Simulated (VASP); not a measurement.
Set up this calculation in VASP 6.6.1, as the native input.

```
Task                   : single point
Functional             : PBE
Dispersion             : D3(BJ)
Potentials or basis    : VASP PAW PBE potentials, release 64 (Al, N)
Cutoff                 : 520 eV
k mesh                 : 9 × 9 × 1
Occupations            : gaussian, width 0.05 eV
Spin                   : no spin polarisation
Dipole correction      : yes
Further INCAR settings : ALGO = Normal; EDIFF = 1e-06; NBANDS = 16; NELMDL = -8
```

The structure of AlN lies in POSCAR:

```
AlN
1.0
    3.1210849907      0.0000000000      0.0000000000
   -1.5605424954      2.7029388893      0.0000000000
    0.0000000000      0.0000000000     17.5000000000
Al N
2 2
Direct
    0.3333333333      0.6666666667      0.2571428571
    0.6666666667      0.3333333333      0.4725714286
    0.6666666667      0.3333333333      0.2571428571
    0.3333333333      0.6666666667      0.4725714286
```

This cell differs from its parent crystal: layers slid over each other.

One way to write it, as run:

INCAR

```
ALGO = Normal
DIPOL = 0.5 0.5 0.365
EDIFF = 1E-6
ENCUT = 520
GGA = PE
GGA_COMPAT = F
IDIPOL = 3
ISIF = 2
ISMEAR = 0
IVDW = 12
LASPH = T
LCHARG = F
LDIPOL = T
LREAL = F
LWAVE = F
NBANDS = 16
NELM = 120
NELMDL = -8
PREC = Accurate
SIGMA = 0.05
```

KPOINTS

```
k-points
0
Gamma
  9 9 1
```

Potentials or basis: VASP PAW PBE potentials, release 64 (Al, N).

The run is started by

```sh
$ cat potpaw_PBE.64/Al/POTCAR potpaw_PBE.64/N/POTCAR > POTCAR
$ mpirun -np 1 vasp_std > vasp.out
```

It gave:

```json
{
 "Largest force": "0.235 eV/Å",
 "Band gap on the k mesh": "2.62 eV (least direct gap 3.28 eV)",
 "Dispersion energy per atom": "-0.128 eV"
}
```

Caveat: the cell differs from its parent crystal (layers slid over each other).

It took 48 s on 1 thread of Intel Xeon 8481C (shared host), peak memory 0.27 GiB.
